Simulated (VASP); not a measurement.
Cs3GaCl6, 10 atoms in the cell. It takes space group I4/m (No. 87, tetragonal). The conventional cell has a = 7.823 Å, b = 7.823 Å, c = 11.064 Å, α = 90.00°, β = 90.00°, γ = 90.00°. Cs (site symmetry -4) has 12 Cl at 3.66 to 4.22 Å and 4 Cs at 4.79 Å and 4 Ga at 4.79 Å within 4.8 Å. Within 4.2 Å of Cs (site symmetry 4/m) lie 6 Cl at 3.17 to 3.19 Å. Within 3.1 Å of Ga (site symmetry 4/m) lie 6 Cl at 2.36 to 2.40 Å. Within 3.2 Å of Cl (site symmetry 4) lie 1 Ga at 2.36 Å and 1 Cs at 3.17 Å. Cl (site symmetry m) has 1 Ga at 2.40 Å and 1 Cs at 3.19 Å within 3.2 Å.  This cell differs from its parent crystal: atoms displaced along a vibrational mode.

```yaml
Program: VASP 6.6.1
Task: single point
Functional: PBEsol
Potentials_or_basis: VASP PAW PBE potentials, release 64 (Cs_sv, Ga_d, Cl)
Cutoff: 520 eV
k_mesh: 4 × 4 × 4
Occupations: gaussian, width 0.05 eV
Spin: no spin polarisation
Dipole_correction: no
Further_INCAR_settings: ALGO = Normal; EDIFF = 1e-06; NBANDS = 52
```

Potentials or basis: VASP PAW PBE potentials, release 64 (Cs_sv, Ga_d, Cl).

The run is started by

```bash
$ cat potpaw_PBE.64/Cs_sv/POTCAR potpaw_PBE.64/Ga_d/POTCAR potpaw_PBE.64/Cl/POTCAR > POTCAR
$ mpirun -np 1 vasp_std > vasp.out
```

Hardware: 1 thread of AMD EPYC 7R13 Processor (Zen 3), with other jobs on the host.

Estimate the wall time of this run.

Run time: 8 min on 1 thread of AMD EPYC 7R13 Processor (Zen 3), on a shared host, peak memory 0.57 GiB. Counts: scf iterations 15, k points 14.
